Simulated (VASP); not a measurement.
Input of a VASP 6.6.1 run:

The input INCAR:

```
ALGO = Fast
EDIFF = 1E-7
ENCUT = 520
GGA = PE
ISIF = 2
ISMEAR = 0
LASPH = T
LCHARG = F
LREAL = F
LWAVE = F
NBANDS = 44
NELM = 60
PREC = Accurate
SIGMA = 0.1
```

File KPOINTS:

```
k-points
0
Gamma
  12 12 8
```

The input POSCAR:

```
CoSn
1.0
    5.2694842494      0.0000000000      0.0000000000
   -2.6347421247      4.5635072248      0.0000000000
    0.0000000000      0.0000000000      4.2091966287
Co Sn
3 3
Direct
    0.0000000000      0.5000000000      0.0000000000
    0.5000000000      0.5000000000      0.0000000000
    0.5000000000      0.0000000000      0.0000000000
    0.6666666667      0.3333333333      0.5000000000
    0.3333333333      0.6666666667      0.5000000000
    0.0000000000      0.0000000000      0.0000000000
```

Potentials or basis: VASP PAW PBE potentials, release 64 (Co, Sn_d).

Run with:

```console
$ cat potpaw_PBE.64/Co/POTCAR potpaw_PBE.64/Sn_d/POTCAR > POTCAR
$ mpirun -np 1 vasp_std > vasp.out
```

Q: Predict the pressure.

A: 1.9 GPa.

Q: Predict the band gap on the k mesh.

A: Zero (an odd number of electrons rules out a gap without spin polarisation).

Stress tensor (GPa, compression positive):
```
1.95 0.00 0.00
0.00 1.95 0.00
0.00 0.00 1.86
```

Caveat: spin-orbit coupling is left out, which moves the levels of the heavy elements; the run has no spin polarisation. Spin polarisation is off, so any magnetic state and its effect on volume and gap are missing.

Time and hardware: the PBE single point behind this (6 atoms in its input) took 10 min of wall time on one MPI rank of AMD EPYC 9R45 (Zen 5). The host was shared with other jobs.
